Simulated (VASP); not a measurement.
A run of VASP 6.6.1:

INCAR

```
SYSTEM = GaH
  ALGO = Normal
  EDIFF = 1E-7
  ENCUT = 520
  GGA = PE
  ISIF = 2
  ISMEAR = 0
  LASPH = .TRUE.
  LCHARG = .FALSE.
  LREAL = .FALSE.
  LWAVE = .FALSE.
  NBANDS = 14
  NELM = 80
  PREC = Accurate
  SIGMA = 0.15
```

File KPOINTS:

```
k-points
0
G
  4 4 5
  0 0 0
```

The input POSCAR:

```
GaH
1.0
    2.6479683678      0.0000000000      0.0000000000
    0.0000000000      2.6479683678      0.0000000000
    0.0000000000      0.0000000000      3.5666153357
Ga H
1 1
Direct
    0.5000000000      0.5000000000      0.5000000000
    0.5000000000      0.5000000000      0.0000000000
```

Potentials or basis: VASP PAW PBE potentials, release 64 (Ga_d, H).

The run is started by

```sh
$ cat potpaw_PBE.64/Ga_d/POTCAR potpaw_PBE.64/H/POTCAR > POTCAR
$ mpirun -np 1 vasp_std > vasp.out
```

Hardware: 1 thread of Intel Xeon 8259CL, on a shared host.

**Question.** How long does it take, and how much memory?

**Answer.** It took 8.9 s on 1 thread of Intel Xeon 8259CL (shared host), peak memory 0.13 GiB. Counts: scf iterations 12, k points 18.
